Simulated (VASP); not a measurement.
HPbNO4: single point with revPBE

The system is HPbNO4.

```xyz
7
Lattice="4.1992 0.1112 0.1682 1.9160 3.8913 0.1257 1.7609 1.2526 6.3727" Properties=species:S:1:pos:R:3 pbc="T T T"
H     6.1559    3.5396    4.2374
Pb    3.9410    4.7367    5.7714
N     2.1622    1.5295    2.0021
O     6.1170    3.6060    5.2180
O     2.2525    1.0554    0.8130
O     2.1821    0.7481    2.9790
O     2.0545    2.7723    2.1460
```

- Program: VASP 6.6.1
- Task: single point
- Functional: revPBE
- Potentials or basis: VASP PAW PBE potentials, release 64 (H, Pb_d, N, O)
- Cutoff: 520 eV
- k mesh: 7 × 7 × 5
- Occupations: fermi-dirac, width 0.05 eV
- Spin: no spin polarisation

```yaml
Pressure: 2.6 GPa
Largest_force: 0.596 eV/Å
Band_gap_on_the_k_mesh: 2.84 eV (least direct gap 2.86 eV)
```

Forces in eV/Å, atoms in the order of the input:
```
H    0.000  0.005  0.005
Pb   0.001  0.028  0.004
N    0.006 -0.042 -0.085
O   -0.001 -0.015 -0.010
O    0.036 -0.189 -0.442
O    0.011 -0.372  0.465
O   -0.053  0.586  0.062
```

Stress tensor (GPa, compression positive):
```
 1.39 -0.12 -0.06
-0.12  3.27 -0.09
-0.06 -0.09  3.25
```

Levels at points of the mesh, in eV from the valence-band top:
| k point | band 19 | band 20 | band 21 | band 22 | band 23 | band 24 | band 25 | band 26 |
| --- | --- | --- | --- | --- | --- | --- | --- | --- |
| (0.00, 0.00, 0.00) | -2.05 | -1.56 | -1.36 | -0.73 | 3.57 | 4.43 | 5.54 | 6.28 |

Run time: 9.7 min on 1 thread of Intel(R) Xeon(R) Processor (Emerald Rapids), on a shared host, peak memory 0.47 GiB.

Caveat: the standard files for N, O and F lose accuracy on very short bonds; the PAW data sets were made with another functional, which shifts forces and pressure a little; spin-orbit coupling is left out, which moves the levels of the heavy elements. A k mesh can miss the band edges.
